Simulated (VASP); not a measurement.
# BaTiO3 in VASP: further runs, part 2 of 2

VASP 6.6.1.

## Step 3: Electric field gradients, PBE (equal xy, yz and zx shear strains of -2 %)

The input, INCAR:

```
SYSTEM = BaTiO3
ALGO = Normal
EDIFF = 1E-8
ENCUT = 520
GGA = PE
ISIF = 2
ISMEAR = -1
LASPH = .TRUE.
LCHARG = .FALSE.
LEFG = .TRUE.
LREAL = .FALSE.
LWAVE = .FALSE.
NBANDS = 28
NELM = 100
PREC = Accurate
SIGMA = 0.03
```

The input, KPOINTS:

```
k-points
0
G
  7 7 7
  0 0 0
```

The input, POSCAR:

```
BaTiO3
1.0
    3.9998000000     -0.0399980000     -0.0399980000
   -0.0399980000      3.9998000000     -0.0399980000
   -0.0401800000     -0.0401800000      4.0180000000
Ba Ti O
1 1 3
Direct
    0.0000000000      0.0000000000      0.0000000000
    0.5000000000      0.5000000000      0.5000000000
    0.5000000000      0.5000000000      0.0000000000
    0.5000000000      0.0000000000      0.5000000000
    0.0000000000      0.5000000000      0.5000000000
```

Potentials or basis: VASP PAW PBE potentials, release 64 (Ba_sv, Ti_sv, O).

Started as:

```sh
$ cat potpaw_PBE.64/Ba_sv/POTCAR potpaw_PBE.64/Ti_sv/POTCAR potpaw_PBE.64/O/POTCAR > POTCAR
$ mpirun -np 1 vasp_std > vasp.out
```

OUTCAR:

```text
SYSTEM = BaTiO3
   EDIFF = 1E-8
   ENCUT = 520
   GGA = PE
   ISIF = 2
   ISMEAR = -1
   LASPH = .TRUE.
   LREAL = .FALSE.
   NELM = 100
   PREC = Accurate

 ion  position               nearest neighbor table
   1  0.000  0.000  0.000-   3 2.80   3 2.80   5 2.81   5 2.81   4 2.81   4 2.81   3 2.86   3 2.86
                             4 2.86   4 2.86   5 2.86   5 2.86   2 3.40   2 3.40   2 3.49   2 3.49
   2  0.500  0.500  0.500-   4 2.00   5 2.00   4 2.00   5 2.00   3 2.01   3 2.01   1 3.40   1 3.40
                             1 3.49   1 3.49   1 3.49   1 3.49   1 3.49   1 3.49
   3  0.500  0.500  0.000-   2 2.01   2 2.01   1 2.80   1 2.80   1 2.86   1 2.86
   4  0.500  0.000  0.500-   2 2.00   2 2.00   1 2.81   1 2.81   1 2.86   1 2.86
   5  0.000  0.500  0.500-   2 2.00   2 2.00   1 2.81   1 2.81   1 2.86   1 2.86

  LATTYP: Found a base centered monoclinic cell.
 ALAT       =     5.6005770344
 B/A-ratio  =     1.0200979445
 C/A-ratio  =     1.2140916598
 COS(beta)  =    -0.8068647163

  Lattice vectors:

 A1 = (  -3.9998000000,   0.0399980000,   0.0399980000)
 A2 = (   0.0399980000,  -3.9998000000,   0.0399980000)
[... 960 lines left out ...]
     -0.04009      1.97981      1.98900         0.000000     -0.000000      0.000000
 -----------------------------------------------------------------------------------
    total drift:                                0.000000      0.000000     -0.000000

  FREE ENERGIE OF THE ION-ELECTRON SYSTEM (eV)
  ---------------------------------------------------
  free  energy   TOTEN  =       -39.9390920668 eV

  energy  without entropy=      -39.9390920668  energy(sigma->0) =      -39.93909207

 Electric field gradients (V/A^2)
---------------------------------------------------------------------
 ion       V_xx      V_yy      V_zz      V_xy      V_xz      V_yz
---------------------------------------------------------------------
   1      -0.382    -0.382     0.764   -12.467   -12.017   -12.017
   2      -1.964    -1.964     3.929     3.725     3.696     3.696
   3     -13.263   -13.263    26.525     0.191    -2.751    -2.751
   4     -12.964    24.410   -11.446    -2.702     0.288    -2.678
   5      24.410   -12.964   -11.446    -2.702    -2.678     0.288
---------------------------------------------------------------------

 Electric field gradients after diagonalization (V/A^2)
 (convention: |V_zz| > |V_xx| > |V_yy|)
----------------------------------------------------------------------
 ion       V_xx      V_yy      V_zz     asymmetry (V_yy - V_xx)/ V_zz
----------------------------------------------------------------------
   1      12.264    12.085   -24.349       0.007
   2      -5.690    -2.494     8.183       0.391
   3     -13.453   -13.450    26.904       0.000
   4     -13.165   -11.640    24.805       0.061
   5     -13.165   -11.640    24.805       0.061
----------------------------------------------------------------------

           NMR quadrupolar parameters

 Cq : quadrupolar parameter    Cq=e*Q*V_zz/h
 eta: asymmetry parameters     (V_yy - V_xx)/ V_zz
 Q  : nuclear electric quadrupole moment in mb (millibarn)
----------------------------------------------------------------------
 ion       Cq(MHz)       eta       Q (mb)
----------------------------------------------------------------------
   1      -0.059       0.007       1.000
   2       0.020       0.391       1.000
   3       0.065       0.000       1.000
   4       0.060       0.061       1.000
   5       0.060       0.061       1.000
----------------------------------------------------------------------
```

OSZICAR:

```text
N       E                     dE             d eps       ncg     rms          rms(c)
DAV:   1     0.436256185053E+03    0.43626E+03   -0.20932E+04  5600   0.155E+03
DAV:   2    -0.288947508968E+01   -0.43915E+03   -0.41699E+03  6312   0.429E+02
DAV:   3    -0.487280954656E+02   -0.45839E+02   -0.45211E+02  7840   0.135E+02
DAV:   4    -0.509070745101E+02   -0.21790E+01   -0.21744E+01  8492   0.254E+01
DAV:   5    -0.509700623195E+02   -0.62988E-01   -0.62975E-01  7524   0.328E+00    0.228E+01
DAV:   6    -0.401613578278E+02    0.10809E+02   -0.57861E+01  8132   0.661E+01    0.980E+00
DAV:   7    -0.400938486705E+02    0.67509E-01   -0.97587E+00  7528   0.226E+01    0.655E+00
DAV:   8    -0.399285167224E+02    0.16533E+00   -0.69028E-01  6932   0.717E+00    0.335E+00
DAV:   9    -0.399704076913E+02   -0.41891E-01   -0.33039E-01  8044   0.478E+00    0.161E+00
DAV:  10    -0.399428598399E+02    0.27548E-01   -0.17351E-01  6288   0.434E+00    0.509E-01
DAV:  11    -0.399391004625E+02    0.37594E-02   -0.17445E-02  7732   0.905E-01    0.135E-01
DAV:  12    -0.399392603510E+02   -0.15989E-03   -0.15971E-03  7080   0.360E-01    0.115E-01
DAV:  13    -0.399390955572E+02    0.16479E-03   -0.50495E-04  6564   0.241E-01    0.294E-02
DAV:  14    -0.399390915068E+02    0.40504E-05   -0.33869E-05  8004   0.448E-02    0.716E-03
DAV:  15    -0.399390922747E+02   -0.76785E-06   -0.41634E-06  6480   0.166E-02    0.371E-03
DAV:  16    -0.399390919938E+02    0.28085E-06   -0.50682E-07  7168   0.669E-03    0.126E-03
DAV:  17    -0.399390920708E+02   -0.76957E-07   -0.27333E-07  8384   0.441E-03    0.146E-03
DAV:  18    -0.399390920668E+02    0.39909E-08   -0.37121E-08  5088   0.196E-03
   1 F= -.39939092E+02 E0= -.39939092E+02  d E =-.252520E-11
```

stdout:

```text
POSCAR found type information on POSCAR BaTiO
 POSCAR found :  3 types and       5 ions
 scaLAPACK will be used
 LDA part: xc-table for (Slater+PW92), standard interpolation
 POSCAR, INCAR and KPOINTS ok, starting setup
 FFT: planning ... GRIDC
 FFT: planning ... GRID_SOFT
 FFT: planning ... GRID
 WAVECAR not read
 entering main loop
ion   1

ion   2

ion   3

ion   4
     0.0000293     0.7847380     0.7767716     1.8306522    -0.0212830     3.6482379
     0.0000403     0.7847379     0.7767716     1.8306522    -0.0212830     3.6482379
     0.0000555     0.7847379     0.7767716     1.8306522    -0.0212830     3.6482378
     0.0000765     0.7847379     0.7767715     1.8306521    -0.0212830     3.6482377

     0.0000293     2.4537040     2.4300678     7.6256784    -0.1533876    14.6061448
     0.0000403     2.4537036     2.4300674     7.6256769    -0.1533875    14.6061421
     0.0000555     2.4537028     2.4300667     7.6256744    -0.1533875    14.6061373
     0.0000765     2.4537016     2.4300655     7.6256701    -0.1533874    14.6061293

ion   5
     0.0000293     0.7847380    -0.0212830     1.8306522     0.7767716    -3.6482379
     0.0000403     0.7847379    -0.0212830     1.8306522     0.7767716    -3.6482379
     0.0000555     0.7847379    -0.0212830     1.8306522     0.7767716    -3.6482378
     0.0000765     0.7847379    -0.0212830     1.8306521     0.7767715    -3.6482377

     0.0000293     2.4537040    -0.1533876     7.6256784     2.4300678   -14.6061448
     0.0000403     2.4537036    -0.1533875     7.6256769     2.4300674   -14.6061421
     0.0000555     2.4537028    -0.1533875     7.6256744     2.4300667   -14.6061373
     0.0000765     2.4537016    -0.1533874     7.6256701     2.4300655   -14.6061293
```

Run time: 4.6 min. Hardware: 1 thread of Oxide Virtual Turin-like, shared host; peak memory 0.27 GiB.

What came out:

```yaml
Free_energy: -39.9391 eV
Pressure: 3.6 GPa
Band_gap_on_the_k_mesh: 1.70 eV
Largest_electric_field_gradient_by_atom: Ba -24.3; Ti +8.2; O +26.9, +24.8 (each value once) V/Å²
```

Electric field gradients, principal values (V/Å²):
```tsv
atom	least	middle	greatest (by size)
1 Ba	12.085	12.264	-24.349
2 Ti	-2.494	-5.690	8.183
3 O	-13.450	-13.453	26.904
4 O	-11.640	-13.165	24.805
5 O	-11.640	-13.165	24.805
```

Caveat: the cell differs from its parent crystal (equal xy, yz and zx shear strains of -2 %); the cell stands under pressure; without QUAD_EFG the Cq values of the log hold for a quadrupole moment of 1 mb, not for the nuclei; spin-orbit coupling is left out, which moves the levels of the heavy elements. A k mesh can miss the band edges.

## Step 4: Electric field gradients, PBE (equal xy, yz and zx shear strains of +1 %)

The input, INCAR:

```
PREC = Accurate
ENCUT = 520
EDIFF = 1E-8
ISMEAR = -1
SIGMA = 0.03
LREAL = F
LASPH = T
NELM = 80
ALGO = Normal
ISIF = 2
LWAVE = F
LCHARG = F
GGA = PE
LEFG = T
NBANDS = 28
```

The input, KPOINTS:

```
regular mesh
0
Gamma
  7 7 7
```

POSCAR, as its differences from that of step 3:

```diff
@@ -2,5 +2,5 @@
 1.0
-    3.9998000000     -0.0399980000     -0.0399980000
-   -0.0399980000      3.9998000000     -0.0399980000
-   -0.0401800000     -0.0401800000      4.0180000000
+    3.9998000000      0.0199990000      0.0199990000
+    0.0199990000      3.9998000000      0.0199990000
+    0.0200900000      0.0200900000      4.0180000000
 Ba Ti O
```

Potentials or basis: VASP PAW PBE potentials, release 64 (Ba_sv, Ti_sv, O).

Started as:

```sh
$ cat potpaw_PBE.64/Ba_sv/POTCAR potpaw_PBE.64/Ti_sv/POTCAR potpaw_PBE.64/O/POTCAR > POTCAR
$ mpirun -np 1 vasp_std > vasp.out
```

OUTCAR:

```text
PREC = Accurate
   ENCUT = 520
   EDIFF = 1E-8
   ISMEAR = -1
   LREAL = F
   LASPH = T
   NELM = 80
   ISIF = 2
   GGA = PE

 ion  position               nearest neighbor table
   1  0.000  0.000  0.000-   3 2.81   3 2.81   4 2.82   5 2.82   5 2.82   4 2.82   3 2.84   3 2.84
                             4 2.85   5 2.85   4 2.85   5 2.85   2 3.46   2 3.46   2 3.46   2 3.46
   2  0.500  0.500  0.500-   4 2.00   5 2.00   4 2.00   5 2.00   3 2.01   3 2.01   1 3.46   1 3.46
                             1 3.46   1 3.46   1 3.46   1 3.46   1 3.50   1 3.50
   3  0.500  0.500  0.000-   2 2.01   2 2.01   1 2.81   1 2.81   1 2.84   1 2.84
   4  0.500  0.000  0.500-   2 2.00   2 2.00   1 2.82   1 2.82   1 2.85   1 2.85
   5  0.000  0.500  0.500-   2 2.00   2 2.00   1 2.82   1 2.82   1 2.85   1 2.85

  LATTYP: Found a base centered monoclinic cell.
 ALAT       =     5.6849949728
 B/A-ratio  =     0.9900252466
 C/A-ratio  =     0.7067905017
 COS(beta)  =    -0.0141062544

  Lattice vectors:

 A1 = (  -3.9998000000,  -0.0199990000,  -0.0199990000)
 A2 = (  -0.0199990000,  -3.9998000000,  -0.0199990000)
 A3 = (   0.0200900000,   0.0200900000,   4.0180000000)

Analysis of symmetry for initial positions (statically):
=====================================================================
 Subroutine PRICEL returns:
 Original cell was already a primitive cell.

 Routine SETGRP: Setting up the symmetry group for a
 base centered monoclinic supercell.

 Subroutine GETGRP returns: Found  4 space group operations
 (whereof  4 operations were pure point group operations)
 out of a pool of  4 trial point group operations.

The static configuration has the point symmetry C_2h.

Analysis of symmetry for dynamics (positions and initial velocities):
[... 924 lines left out ...]
  Total        1.5117396      1.5117396      1.1600900     -0.5013512     -0.4995612     -0.4995613
  in kB       37.6819664     37.6819664     28.9166668    -12.4967954    -12.4521768    -12.4521781
  external PRESSURE =      34.7601998 kB  Pullay stress =       0.0000000 kB

 VOLUME and BASIS-vectors are now :
 -----------------------------------------------------------------------------
  energy-cutoff  :      520.00
  volume of cell :       64.28
      direct lattice vectors                 reciprocal lattice vectors
     3.999800000  0.019999000  0.019999000     0.250024940 -0.001243905 -0.001243905
     0.019999000  3.999800000  0.019999000    -0.001243905  0.250024940 -0.001243905
     0.020090000  0.020090000  4.018000000    -0.001238271 -0.001238271  0.248892423

 POSITION                                       TOTAL-FORCE (eV/Angst)
 -----------------------------------------------------------------------------------
      0.00000      0.00000      0.00000         0.000000     -0.000000      0.000000
      2.01994      2.01994      2.02900        -0.000000      0.000000      0.000000
      2.00990      2.00990      0.02000         0.000000     -0.000000      0.000000
      2.00995      0.02004      2.01900         0.000000     -0.000000     -0.000000
      0.02004      2.00995      2.01900         0.000000     -0.000000      0.000000
 -----------------------------------------------------------------------------------
    total drift:                                0.000000      0.000000     -0.000000

  FREE ENERGIE OF THE ION-ELECTRON SYSTEM (eV)
  ---------------------------------------------------
  free  energy   TOTEN  =       -39.9623798947 eV

  energy  without entropy=      -39.9623798947  energy(sigma->0) =      -39.96237989

 Electric field gradients (V/A^2)
---------------------------------------------------------------------
 ion       V_xx      V_yy      V_zz      V_xy      V_xz      V_yz
---------------------------------------------------------------------
   1      -0.382    -0.382     0.765     6.836     6.613     6.613
   2      -1.965    -1.965     3.929    -1.841    -1.826    -1.826
   3     -13.247   -13.247    26.494    -0.052     1.410     1.410
   4     -12.948    24.373   -11.425     1.387    -0.100     1.373
   5      24.373   -12.948   -11.425     1.387     1.373    -0.100
---------------------------------------------------------------------

 Electric field gradients after diagonalization (V/A^2)
 (convention: |V_zz| > |V_xx| > |V_yy|)
----------------------------------------------------------------------
 ion       V_xx      V_yy      V_zz     asymmetry (V_yy - V_xx)/ V_zz
----------------------------------------------------------------------
   1      -7.218    -6.166    13.384       0.079
   2      -4.588    -0.124     4.712       0.947
   3     -13.399   -13.195    26.593       0.008
   4     -13.014   -11.462    24.476       0.063
   5     -13.014   -11.462    24.476       0.063
----------------------------------------------------------------------

           NMR quadrupolar parameters

 Cq : quadrupolar parameter    Cq=e*Q*V_zz/h
 eta: asymmetry parameters     (V_yy - V_xx)/ V_zz
 Q  : nuclear electric quadrupole moment in mb (millibarn)
----------------------------------------------------------------------
 ion       Cq(MHz)       eta       Q (mb)
----------------------------------------------------------------------
   1       0.032       0.079       1.000
   2       0.011       0.947       1.000
   3       0.064       0.008       1.000
   4       0.059       0.063       1.000
   5       0.059       0.063       1.000
----------------------------------------------------------------------
```

It took 5.5 min on 1 thread of Oxide Virtual Turin-like, shared host; peak memory 0.26 GiB.

Results:

- Free energy: -39.9624 eV
- Pressure: 3.5 GPa
- Band gap on the k mesh: 1.77 eV (least direct gap 1.83 eV)
- Largest electric field gradient by atom: Ba +13.4; Ti +4.7; O +26.6, +24.5 (each value once) V/Å²

Electric field gradients, principal values (V/Å²):
| atom | least | middle | greatest (by size) |
| --- | --- | --- | --- |
| 1 Ba | -6.166 | -7.218 | 13.384 |
| 2 Ti | -0.124 | -4.588 | 4.712 |
| 3 O | -13.195 | -13.399 | 26.593 |
| 4 O | -11.462 | -13.014 | 24.476 |
| 5 O | -11.462 | -13.014 | 24.476 |

Caveat: the cell differs from its parent crystal (equal xy, yz and zx shear strains of +1 %); the cell stands under pressure; without QUAD_EFG the Cq values of the log hold for a quadrupole moment of 1 mb, not for the nuclei; spin-orbit coupling is left out, which moves the levels of the heavy elements. A k mesh can miss the band edges.

## Step 5: Overview

| potentials or basis | cell | cutoff (eV) | gap on the mesh (eV) | pressure (GPa) |
| --- | --- | --- | --- | --- |
| VASP PAW PBE potentials, release 64 (Ba_sv, Ti_sv, O_h) | a = 4.026, b = 4.026, c = 4.045 Å, 5 atoms | 1000 | 1.76 | 0.2 |
| VASP PAW PBE potentials, release 64 (Ba_sv, Ti_sv, O) | a = 4.000, b = 4.000, c = 4.018 Å, angles 91.1°, 5 atoms | 520 | 1.70 | 3.6 |
| VASP PAW PBE potentials, release 64 (Ba_sv, Ti_sv, O) | a = 4.000, b = 4.000, c = 4.018 Å, angles 89.4°, 5 atoms | 520 | 1.77 | 3.5 |

Alike in all rows: task electric field gradients; level PBE; no spin polarisation; k mesh 7 × 7 × 7; smearing fermi-dirac 0.03 eV.

Caveats: spin-orbit coupling is left out, which moves the levels of the heavy elements; the cell stands under pressure (at least some runs).

Total energies depend on the potentials used, so only differences within one code and one set of settings carry meaning.
